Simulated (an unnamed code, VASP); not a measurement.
GePt2: VASP beside the unnamed code

```
Ge Pt
1.0
     6.72408    0.00000    0.00000
    -3.36204    5.82322    0.00000
     0.00000    0.00000    3.55681
Ge Pt
3 6
Direct
  0.66667 0.33333 0.00000
  0.33333 0.66667 0.00000
  0.00000 0.00000 0.50000
  0.62153 0.00000 0.50000
  0.37847 0.37847 0.50000
  0.00000 0.62153 0.50000
  0.00000 0.28252 0.00000
  0.71748 0.71748 0.00000
  0.28252 0.00000 0.00000
```

Alike in both runs: functional r2SCAN; k mesh 6 × 6 × 10; occupations gaussian, width 0.1 eV; no spin polarisation.

The unnamed code relaxed the structure, and its values are those at the end. VASP's run is a single point on that final structure, the one shown.

|  | VASP | unnamed code |
| --- | --- | --- |
| version | VASP 6.6.1 | unnamed code |
| potentials or method | VASP PAW PBE potentials, release 64 (Ge_d, Pt) | scalar-relativistic, plane waves, PAW |
| plane-wave cutoff (eV) | 520 | 500 |
| valence electrons in the cell | 102 | 150 |

```tsv
	VASP	unnamed code	unnamed code less VASP
gap on the k mesh at the Fermi level (eV)	none	none	-
pressure (GPa)	0.4	0.0	-0.38
rms of the force components (eV/Å)	0.006	0.001	-0.0051
```

VASP's potentials were made for PBE, not for r2SCAN. A gap of «none» marks a metal or a gap that the smearing closes. VASP's potentials hold 102 valence electrons a cell and the unnamed code's 150, so a difference there can come from the potentials and not from the codes.

Neither program's run includes spin-orbit coupling.

How long it took:

- unnamed code: 7.5 min of wall time on 2 threads of an Intel Xeon at 2.5 GHz (Skylake/Cascade Lake), started by `dft run input.yaml --threads 2 --pin off --max-ram 5120MiB --backend cpu --events-out ev --progress --plain --runs-dir out`.

Each time is that of a single run on a shared host, so it is rough. The unnamed code's time covers its whole relaxation, of 5 steps. The unnamed code was a development build. These times show the scale of the cost.
